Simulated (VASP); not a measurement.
Crystal: Si6As.

```
Si As
1.0
     4.03673    0.00000    0.00000
    -2.01836    3.49591    0.00000
     0.00000    0.00000    8.68866
Si As
6 1
Direct
  0.33333 0.66667 0.58700
  0.66667 0.33333 0.58700
  0.33333 0.66667 0.18698
  0.66667 0.33333 0.18698
  0.00000 0.00000 0.36701
  0.00000 0.00000 0.15483
  0.00000 0.00000 0.73870
```

The cell was generated, and may not be a known phase.

```yaml
Program: VASP 6.6.1
Task: relaxation of cell and atoms
Functional: PBE
Potentials_or_basis: VASP PAW PBE potentials, release 64 (Si, As)
Cutoff: 500 eV
k_mesh: 5 × 5 × 2
Occupations: gaussian, width 0.2 eV
Spin: no spin polarisation
```

At the start: pressure 21.5 GPa; volume 17.52 Å³/atom.

**Question.** Where does the relaxation end?

**Answer.** Over 21 steps the energy falls by 626.0 meV/atom and the volume is 17.59 Å³/atom (+0.4 %); space group P6mm (No. 183, to 0.1 Å) before and after.

Step by step:
| step | energy change (eV) | largest force (eV/Å) | pressure (GPa) | volume (Å³) |
| --- | --- | --- | --- | --- |
| 1 | 0.0000 | 12.9687 | 21.49 | 122.61 |
| 2 | -2.2660 | 1.2531 | -8.34 | 169.05 |
| 3 | -3.2968 | 0.5030 | -1.52 | 142.23 |
| 4 | -3.2995 | 0.5455 | -1.32 | 141.82 |
| 5 | -3.3022 | 0.6694 | -0.73 | 140.69 |
| 6 | -3.4525 | 0.7423 | -1.45 | 139.32 |
| 7 | -3.8757 | 1.0830 | -2.79 | 134.67 |
| 8 | -3.2579 | 2.1445 | 2.78 | 122.93 |
| 9 | -3.9072 | 1.3450 | -2.45 | 132.83 |
| 10 | -3.9295 | 1.3743 | -2.17 | 131.34 |
| 11 | -4.0461 | 1.4205 | -1.52 | 128.16 |
| 12 | -4.0691 | 1.0707 | 2.89 | 118.79 |
| 13 | -4.1342 | 1.5630 | -0.22 | 124.25 |
| 14 | -4.1459 | 1.4621 | 1.08 | 121.47 |
| 15 | -4.2533 | 0.5198 | 1.41 | 120.63 |
| 16 | -4.2606 | 0.8054 | 1.66 | 120.36 |
| 17 | -4.3501 | 0.4199 | 0.27 | 122.43 |
| 18 | -4.3761 | 0.1580 | -0.91 | 124.71 |
| 19 | -4.3770 | 0.1904 | -0.75 | 124.35 |
| 20 | -4.3817 | 0.0907 | -0.01 | 123.26 |
| 21 | -4.3818 | 0.0762 | 0.10 | 123.10 |

Final structure:
```
Si As
1.0
     4.26087    0.00000    0.00000
    -2.13043    3.69002    0.00000
     0.00000    0.00000    7.82952
Si As
6 1
Cartesian
  0.0000 2.4600 4.5240
  2.1304 1.2300 4.5240
  0.0000 2.4600 1.5818
  2.1304 1.2300 1.5818
  0.0000 0.0000 3.1769
  0.0000 0.0000 0.6002
  0.0000 0.0000 6.0006
```

Caveat: the k points lie up to 0.40 Å⁻¹ apart in the final cell, too coarse for converged energies and pressures of a metal; the highest band is partly filled, so the run has too few bands; an odd number of electrons without spin polarisation forces a metal; a magnetic or distorted state may lie lower; the relaxation stopped at a loose force limit of 0.08 eV/Å, so its end isn't a converged minimum.

The PBE cell relaxation behind this (7 atoms in its input) took 3.9 min (wall time) on one MPI rank of Intel Xeon 8481C. Command: `mpirun -np 1 vasp_std > vasp.out`. The host was shared, so the time is rough.
